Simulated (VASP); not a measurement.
# TiCo (P4/mmm) in VASP: relaxation of cell and atoms with PBE

Aim: the relaxation of cell and atoms of TiCo with PBE.

Program: VASP 6.6.1. These are calculated values, not measurements. Logs are shortened: lines on timing, memory, paths and dates and some standing lists are left out, and cuts for length are marked.

### 1 The cell of the first run

The structure is tetragonal, space group P4/mmm (No. 123). Conventional cell: a = 2.750 Å, b = 2.750 Å, c = 3.605 Å, α = 90.00°, β = 90.00°, γ = 90.00°. Ti (site symmetry 4/mmm) has 8 Co at 2.65 Å and 6 Ti at 2.75 to 3.60 Å within 3.7 Å. Co (site symmetry 4/mmm) has 8 Ti at 2.65 Å and 6 Co at 2.75 to 3.60 Å within 3.7 Å.

### 2 Relaxation of cell and atoms, PBE

INCAR

```
SYSTEM = TiCo
PREC     = Accurate       ! precision mode
ENCUT    = 550            ! plane-wave cutoff, eV
EDIFF    = 1E-7           ! SCF threshold, eV
ISMEAR   = 0              ! smearing method
SIGMA    = 0.1            ! smearing width, eV
LREAL    = .FALSE.        ! projectors in reciprocal space
LASPH    = .TRUE.         ! aspherical terms in the spheres
NELM     = 300            ! most SCF steps
ALGO     = All            ! electronic algorithm
ISIF     = 3              ! what is computed and relaxed
LWAVE    = .FALSE.        ! write WAVECAR
LCHARG   = .FALSE.        ! write CHGCAR
GGA      = PE             ! functional
IBRION   = 2              ! ionic algorithm
NSW      = 90             ! ionic steps
EDIFFG   = -0.04          ! ionic threshold
GGA_COMPAT= .FALSE.      
NELMIN   = 4            
ISEARCH  = 1            
KPAR     = 4
```

KPOINTS

```
regular mesh
0
G
  6 6 6
  0 0 0
```

POSCAR

```
TiCo
1.0
    2.7503080043      0.0000000000      0.0000000000
    0.0000000000      2.7503080043      0.0000000000
    0.0000000000      0.0000000000      3.6048679913
Ti Co
1 1
Direct
    0.5000000000      0.5000000000      0.5000000000
    0.0000000000      0.0000000000      0.0000000000
```

Potentials or basis: VASP PAW PBE potentials, release 64 (Ti_sv, Co).

The run is started by

```sh
$ cat potpaw_PBE.64/Ti_sv/POTCAR potpaw_PBE.64/Co/POTCAR > POTCAR
$ mpirun -np 4 vasp_std > vasp.out
```

OUTCAR:

```text
SYSTEM = TiCo
   PREC = Accurate
   ENCUT = 550
   EDIFF = 1E-7
   ISMEAR = 0
   LREAL = .FALSE.
   LASPH = .TRUE.
   NELM = 300
   ISIF = 3
   GGA = PE
   IBRION = 2
   NSW = 90
   EDIFFG = -0.04
   NELMIN = 4

 ion  position               nearest neighbor table
   1  0.500  0.500  0.500-   2 2.65   2 2.65   2 2.65   2 2.65   2 2.65   2 2.65   2 2.65   2 2.65

   2  0.000  0.000  0.000-   1 2.65   1 2.65   1 2.65   1 2.65   1 2.65   1 2.65   1 2.65   1 2.65

  LATTYP: Found a simple tetragonal cell.
 ALAT       =     2.7503080043
 C/A-ratio  =     1.3107142857

  Lattice vectors:

 A1 = (   2.7503080043,   0.0000000000,   0.0000000000)
 A2 = (   0.0000000000,   2.7503080043,   0.0000000000)
 A3 = (   0.0000000000,   0.0000000000,   3.6048679913)

Analysis of symmetry for initial positions (statically):
=====================================================================
 Subroutine PRICEL returns:
 Original cell was already a primitive cell.

 Routine SETGRP: Setting up the symmetry group for a
 simple tetragonal supercell.

 Subroutine GETGRP returns: Found 16 space group operations
 (whereof 16 operations were pure point group operations)
 out of a pool of 16 trial point group operations.

The static configuration has the point symmetry D_4h.

Analysis of symmetry for dynamics (positions and initial velocities):
=====================================================================
 Subroutine PRICEL returns:
 Original cell was already a primitive cell.

 Routine SETGRP: Setting up the symmetry group for a
 simple tetragonal supercell.

 Subroutine GETGRP returns: Found 16 space group operations
 (whereof 16 operations were pure point group operations)
 out of a pool of 16 trial point group operations.

The dynamic configuration has the point symmetry D_4h.

 Subroutine INISYM returns: Found 16 space group operations
 (whereof 16 operations are pure point group operations),
 and found     1 'primitive' translations

----------------------------------------------------------------------------------------

                                     Primitive cell

  volume of cell :      27.2679

  direct lattice vectors                    reciprocal lattice vectors
     2.750308004  0.000000000  0.000000000     0.363595640  0.000000000  0.000000000
     0.000000000  2.750308004  0.000000000     0.000000000  0.363595640  0.000000000
     0.000000000  0.000000000  3.604867991     0.000000000  0.000000000  0.277402668

  length of vectors
     2.750308004  2.750308004  3.604867991     0.363595640  0.363595640  0.277402668

  position of ions in fractional coordinates (direct lattice)
     0.500000000  0.500000000  0.500000000
     0.000000000  0.000000000  0.000000000

  ion indices of the primitive-cell ions
   primitive index   ion index
                 1           1
                 2           2

----------------------------------------------------------------------------------------

 KPOINTS: regular mesh

Automatic generation of k-mesh.
 Grid dimensions read from file:
 generate k-points for:    6    6    6

 Generating k-lattice:

  Cartesian coordinates                     Fractional coordinates (reciprocal lattice)
     0.060599273  0.000000000  0.000000000     0.166666667  0.000000000  0.000000000
     0.000000000  0.060599273  0.000000000     0.000000000  0.166666667  0.000000000
     0.000000000  0.000000000  0.046233778     0.000000000  0.000000000  0.166666667

  Length of vectors
     0.060599273  0.060599273  0.046233778

  Shift w.r.t. Gamma in fractional coordinates (k-lattice)
     0.000000000  0.000000000  0.000000000

 Subroutine IBZKPT returns following result:
 ===========================================

 Found     40 irreducible k-points:

 Following reciprocal coordinates:
            Coordinates               Weight
  0.000000  0.000000  0.000000      1.000000
  0.166667  0.000000  0.000000      4.000000
  0.333333  0.000000  0.000000      4.000000
  0.500000  0.000000  0.000000      2.000000
  0.166667  0.166667  0.000000      4.000000
  0.333333  0.166667  0.000000      8.000000
[... 16 lines left out ...]
  0.333333  0.000000  0.333333      8.000000
  0.500000  0.000000  0.333333      4.000000
 [... further k-points ...]
   k-points           NKPTS =     40   k-points in BZ     NKDIM =     40   number of bands    NBANDS=     14
   number of dos      NEDOS =    301   number of ions     NIONS =      2
   total plane-waves  NPLWV =  16128
   dimension x,y,z NGX =    24 NGY =   24 NGZ =   28
   dimension x,y,z NGXF=    48 NGYF=   48 NGZF=   56
   ions per type =               1   1
   NGX,Y,Z   is equivalent  to a cutoff of  14.51, 14.51, 12.91 a.u.
   NGXF,Y,Z  is equivalent  to a cutoff of  29.01, 29.01, 25.83 a.u.
 SYSTEM =  TiCo
   PREC   = accura    normal or accurate (medium, high low for compatibility)
   ISTART =      0    job   : 0-new  1-cont  2-samecut
   ICHARG =      2    charge: 1-file 2-atom 10-const
   ISPIN  =      1    spin polarized calculation?
   LNONCOLLINEAR =      F non collinear calculations
   LSORBIT =      F    spin-orbit coupling
   LASPH  =      T    aspherical Exc in radial PAW
   ENCUT  =  550.0 eV  40.42 Ry    6.36 a.u.   5.26  5.26  6.89*2*pi/ulx,y,z
   NELM   =    300;   NELMIN=  4; NELMDL= -5     # of ELM steps
   EDIFF  = 0.1E-06   stopping-criterion for ELM
   LREAL  =      F    real-space projection
   EDIFFG = -.4E-01   stopping-criterion for IOM
   NSW    =     90    number of steps for IOM
   IBRION =      2    ionic relax: 0-MD 1-quasi-New 2-CG
   NFREE  =      1    steps in history (QN), initial steepest desc. (CG)
   ISIF   =      3    stress and relaxation
   ISYM   =      2    0-nonsym 1-usesym 2-fastsym
   POTIM  = 0.5000    time-step for ionic-motion
   TEBEG  =    0.0;   TEEND  =   0.0 temperature during run
   PSTRESS=    0.0 pullay stress
   NELECT =      21.0000    total number of electrons
   NUPDOWN=      -1.0000    fix difference up-down
   EMIN   =  10.00;   EMAX   =-10.00  energy-range for DOS
   EFERMI =   0.00;   METHOD = LEGACY
   ISMEAR =     0;   SIGMA  =   0.10  broadening in eV -4-tet -1-fermi 0-gaus
   EFERMI_NEDOS =   21; number of points for ismear=-14 and -15
   IALGO  =     58    algorithm
   IMIX   =      4    mixing-type and parameters
     AMIX     =   0.40;   BMIX     =  1.00
     AMIX_MAG =   1.60;   BMIX_MAG =  1.00
  volume/ion in A,a.u.               =      13.63        92.01
  Fermi-wavevector in a.u.,A,eV,Ry     =   1.500596  2.835716 30.637460  2.251790
  Thomas-Fermi vector in A             =   2.612076
   LORBIT       =      0    0 simple, 1 ext, 2 COOP (PROOUT), +10 PAW based schemes
   GGA     = PE    functional components
   LHFCALC =     F    Hartree Fock is set to
   AEXX    =    0.0000 exact exchange contribution
   IVDW    =     0    specifies the selected vdW correction
   LEPSILON=     F    determine dielectric tensor
   LRPA    =     F    only Hartree local field effects (RPA)
 conjugate gradient relaxation of ions
 non-spin polarized calculation
 Gauss-broadening in eV      SIGMA  =   0.10
  energy-cutoff  :      550.00
  volume of cell :       27.27
 maximum number of plane-waves:       821
 NGX is ok and might be reduce to    24

--------------------------------------- Ionic step        1  -------------------------------------------

 number of electron      21.0000012 magnetization

 Free energy of the ion-electron system (eV)
  ---------------------------------------------------
  ext. energy  EPLUGINS =         0.00000000
  ---------------------------------------------------
  free energy    TOTEN  =       -15.41852284 eV

  energy without entropy =      -15.40479531  energy(sigma->0) =      -15.41165908

------------------------ aborting loop because EDIFF is reached ----------------------------------------

  FORCE on cell =-STRESS in cart. coord.  units (eV):
  Direction    XX          YY          ZZ          XY          YZ          ZX
  --------------------------------------------------------------------------------------
  -------------------------------------------------------------------------------------
  Total       -0.3924211     -0.3924211     -2.7705212      0.0000000      0.0000000      0.0000000
  in kB      -23.0574322    -23.0574322   -162.7871150      0.0000000      0.0000000      0.0000000
  external PRESSURE =     -69.6339931 kB  Pullay stress =       0.0000000 kB
[... 89 lines left out ...]
  FREE ENERGIE OF THE ION-ELECTRON SYSTEM (eV)
  ---------------------------------------------------
  free  energy   TOTEN  =       -15.4921652045 eV

  energy  without entropy=      -15.4756445283  energy(sigma->0) =      -15.48390487

[... ionic steps 4 to 10 ...]

--------------------------------------- Ionic step       11  -------------------------------------------

 number of electron      20.9999988 magnetization

------------------------ aborting loop because EDIFF is reached ----------------------------------------

  FORCE on cell =-STRESS in cart. coord.  units (eV):
  Direction    XX          YY          ZZ          XY          YZ          ZX
  --------------------------------------------------------------------------------------
  -------------------------------------------------------------------------------------
  Total       -0.5408723     -0.5408723     -0.2880277      0.0000000      0.0000000     -0.0000000
  in kB      -32.5451436    -32.5451436    -17.3310827      0.0000000      0.0000000     -0.0000000
  external PRESSURE =     -27.4737900 kB  Pullay stress =       0.0000000 kB
[... 21 lines left out ...]
  energy  without entropy=      -15.6514692270  energy(sigma->0) =      -15.65707249

--------------------------------------- Ionic step       12  -------------------------------------------

 number of electron      20.9999986 magnetization

 E-fermi :   9.9715     XC(G=0): -12.6413

 val. band max:        9.9712277374   @ k =   0.1667   0.0000   0.5000
 cond. band min:      10.0277215342   @ k =   0.3333   0.3333   0.5000
 fundamental gap:      0.0564937968
 Fermi energy:         9.9715475277

 k-point     1 :       0.0000    0.0000    0.0000
  band No.  band energies     occupation
      1     -47.1868      2.00000
      2     -23.2734      2.00000
      3     -23.2734      2.00000
      4     -23.2658      2.00000
      5       2.3554      2.00000
      6       6.2505      2.00000
      7       6.2625      2.00000
      8       8.5704      2.00000
      9       8.5972      2.00000
     10       8.5972      2.00000
     11      10.7972      0.00000
     12      10.8411      0.00000
     13      12.7605      0.00000
     14      12.7606      0.00000
[... 424 lines left out ...]
  energy  without entropy=      -15.6554548394  energy(sigma->0) =      -15.66138519

--------------------------------------- Ionic step       13  -------------------------------------------

 number of electron      20.9999987 magnetization

 Free energy of the ion-electron system (eV)
  ---------------------------------------------------
  ext. energy  EPLUGINS =         0.00000000
  ---------------------------------------------------
  free energy    TOTEN  =       -15.66764309 eV

  energy without entropy =      -15.65565043  energy(sigma->0) =      -15.66164676

 E-fermi :  10.0195     XC(G=0): -12.6614

 val. band max:       10.0126413939   @ k =   0.1667   0.0000   0.5000
 cond. band min:      10.0822727541   @ k =   0.3333   0.3333   0.5000
 fundamental gap:      0.0696313602
 Fermi energy:        10.0194866834

 k-point     1 :       0.0000    0.0000    0.0000
  band No.  band energies     occupation
      1     -47.1308      2.00000
      2     -23.2148      2.00000
      3     -23.2148      2.00000
      4     -23.2116      2.00000
      5       2.3891      2.00000
      6       6.2822      2.00000
      7       6.2878      2.00000
      8       8.6208      2.00000
      9       8.6333      2.00000
     10       8.6333      2.00000
     11      10.8613      0.00000
     12      10.8819      0.00000
     13      12.8227      0.00000
     14      12.8227      0.00000
[... 420 lines left out ...]
  FREE ENERGIE OF THE ION-ELECTRON SYSTEM (eV)
  ---------------------------------------------------
  free  energy   TOTEN  =       -15.6676430862 eV

  energy  without entropy=      -15.6556510986  energy(sigma->0) =      -15.66164709

 reached required accuracy - stopping structural energy minimisation
```

Wall time 4.2 min (4 MPI ranks of Intel Xeon Platinum 8259CL at 2.50GHz (Skylake/Cascade Lake), shared host); peak memory 0.17 GiB.

Results:

```yaml
Free_energy: -15.6676 eV
Relaxed_volume: 13.10 Å³/atom
Relaxed_cell: a = 2.973 Å, b = 2.973 Å, c = 2.965 Å, α = 90.00°, β = 90.00°, γ = 90.00°
Space_group_after_relaxing_to_0.1_Å: Pm-3m (No. 221)
Energy_gained_by_relaxing: 124.6 meV/atom
Ionic_steps: 13
Pressure_after_relaxing: 0.1 GPa
Band_gap_on_the_k_mesh: zero (an odd number of electrons rules out a gap without spin polarisation)
```

Stress tensor (GPa, compression positive):
```
-0.04  0.00  0.00
 0.00 -0.04  0.00
 0.00  0.00  0.26
```

The path:
```csv
step,energy change (eV),largest force (eV/Å),pressure (GPa),volume (Å³)
1,0.0000,0.0000,-6.96,27.27
2,-0.0649,0.0000,8.64,24.97
3,-0.0736,0.0000,4.04,25.53
4,-0.1245,0.0000,1.14,25.96
5,-0.1487,0.0000,-0.76,26.26
6,-0.2107,0.0000,-3.88,26.80
7,-0.1765,0.0000,-8.35,27.58
8,-0.2316,0.0000,-5.77,27.14
9,-0.2314,0.0000,-5.32,27.06
10,-0.2441,0.0000,-2.50,26.59
11,-0.2442,0.0000,-2.75,26.63
12,-0.2488,0.0000,-0.58,26.30
13,-0.2491,0.0000,0.06,26.20
```

Final structure:
```
Ti Co
1.0
     2.97307    0.00000    0.00000
     0.00000    2.97307    0.00000
     0.00000    0.00000    2.96462
Ti Co
1 1
Direct
  0.50000 0.50000 0.50000
  0.00000 0.00000 0.00000
```

Caveat: the k points lie up to 0.35 Å⁻¹ apart in the final cell, too coarse for converged energies and pressures of a metal; a cell axis changed by over 15 % at a fixed basis, so the end point is rough; the run has no spin polarisation. Spin polarisation is off, so any magnetic state and its effect on volume and gap are missing.

The gap in the log of VASP goes by the Fermi energy; the results here count the filled bands.